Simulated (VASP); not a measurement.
Crystal: CdBr3.

```
Cd Br
1.0
     5.78943    0.00000    0.00000
    -2.89472    5.01380    0.00000
     0.00000    0.00000    5.40314
Cd Br
1 3
Direct
  0.00000 0.00000 0.00000
  0.16347 0.83653 0.50000
  0.16347 0.32694 0.50000
  0.67306 0.83653 0.50000
```

The cell was generated, and may not be a known phase.

```yaml
Program: VASP 6.6.1
Task: relaxation of cell and atoms
Functional: PBE
Potentials_or_basis: VASP PAW PBE potentials, release 64 (Cd, Br)
Cutoff: 600 eV
k_mesh: 3 × 3 × 4
Occupations: gaussian, width 0.1 eV
Spin: no spin polarisation
```

At the start: pressure 1.9 GPa; volume 39.21 Å³/atom.

Question: How do energy, volume and symmetry change on relaxing?

Answer: Over 15 steps the energy falls by 536.8 meV/atom and the volume is 40.09 Å³/atom (+2.2 %); space group P-6m2 (No. 187, to 0.1 Å) before and after.

Step by step:
| step | energy change (eV) | largest force (eV/Å) | pressure (GPa) | volume (Å³) |
| --- | --- | --- | --- | --- |
| 1 | 0.0000 | 0.7894 | 1.95 | 156.84 |
| 2 | -0.3550 | 0.0073 | -0.17 | 167.66 |
| 3 | -0.5357 | 0.5397 | -1.56 | 179.42 |
| 4 | -0.7175 | 0.8930 | -3.09 | 202.60 |
| 5 | -0.9148 | 0.9744 | -3.33 | 203.21 |
| 6 | -1.2035 | 1.0984 | -3.54 | 202.12 |
| 7 | -1.5334 | 1.0421 | -3.19 | 189.60 |
| 8 | -2.0534 | 0.4169 | 0.32 | 155.09 |
| 9 | -2.0539 | 0.4459 | 0.15 | 155.95 |
| 10 | -2.0844 | 0.3581 | 0.18 | 156.24 |
| 11 | -2.1389 | 0.0941 | 0.34 | 157.02 |
| 12 | -2.1429 | 0.0178 | 0.43 | 157.29 |
| 13 | -2.1464 | 0.0413 | -0.01 | 160.11 |
| 14 | -2.1464 | 0.0398 | 0.00 | 160.04 |
| 15 | -2.1472 | 0.0281 | 0.00 | 160.36 |

Final structure:
```xyz
4
Lattice="6.9089 0.0000 0.0000 -3.4545 5.9833 0.0000 0.0000 0.0000 3.8792" Properties=species:S:1:pos:R:3 pbc="T T T"
Cd    0.0000    0.0000    0.0000
Br   -1.6913    4.9653    1.9396
Br    0.0000    2.0359    1.9396
Br    1.6913    4.9653    1.9396
```

Caveat: the k points lie up to 0.40 Å⁻¹ apart in the final cell, too coarse for converged energies and pressures of a metal; a cell axis changed by over 15 % at a fixed basis, so the end point is rough; this functional lacks dispersion, which binds layers or chains, so the pressure and a relaxed spacing across them are unreliable; an odd number of electrons without spin polarisation forces a metal; a magnetic or distorted state may lie lower.

Run time: the PBE cell relaxation behind this (4 atoms in its input) took 5.1 min of wall time on one MPI rank of AMD EPYC 9R45 (Zen 5). The command was `mpirun -np 1 vasp_std > vasp.out`. The host was shared with other jobs.
